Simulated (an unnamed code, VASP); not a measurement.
# Two plane-wave programs on ZrS2

```
CELL_PARAMETERS angstrom
1.81775 -3.14843 0.00000
0.00000 0.00000 -5.72206
10.90648 6.29686 -3.57629
ATOMIC_POSITIONS crystal
Zr 0.50000 0.92188 0.12500
Zr 0.00000 0.76562 0.37500
Zr 0.50000 0.60938 0.62500
Zr 0.00000 0.45312 0.87500
S 0.50000 0.14582 0.95833
S 0.00000 0.61457 0.20833
S 0.50000 0.45832 0.45833
S 0.00000 0.30207 0.70833
S 0.00000 0.22918 0.04167
S 0.50000 0.07293 0.29167
S 0.00000 0.91668 0.54167
S 0.50000 0.76043 0.79167
```

Alike in both runs: task single point; functional PBE; dispersion D3(BJ); k mesh 7 × 5 × 2; occupations gaussian, width 0.05 eV; no spin polarisation.

|  | VASP | unnamed code |
| --- | --- | --- |
| version | VASP 6.6.1 | unnamed code |
| potentials or method | VASP PAW PBE potentials, release 64 (Zr_sv, S), cutoff 500 eV | scalar-relativistic, plane waves, PAW |
| valence electrons in the cell | 96 | 96 |

VASP gave:

| Item | Value |
| --- | --- |
| gap on the k mesh at the Fermi level (eV) | none |
| pressure (GPa) | 6.7 |
| traceless stress, the component that is largest in VASP (GPa) | -4.52 |
| rms of the force components (eV/Å) | 2.207 |

Problem. What did the unnamed code give for the same quantities?

Solution. gap on the k mesh at the Fermi level (eV): none; pressure (GPa): 6.7; traceless stress, the component that is largest in VASP (GPa): -4.57; rms of the force components (eV/Å): 2.212.

Atom by atom the forces differ by 0.006 eV/Å (rms over components). A gap of «none» marks a metal or a gap that the smearing closes.

How long it took:

|  | VASP | unnamed code |
| --- | --- | --- |
| wall time | not given | 12 s |
| run on | 1 core | 2 threads |
| processor | virtual AMD Turin | Arm Neoverse V2 |
| launch command | `mpirun -np 1 vasp_std > vasp.out` | `dft run input.yaml --threads 2 --pin off --max-ram 4096MiB --backend cpu --events-out ev --progress --plain --runs-dir out` |

Each run was timed once on a host shared with other jobs, which can slow it. A time includes anything else that the run computed. The unnamed code was a development build. These times show the scale of the cost.
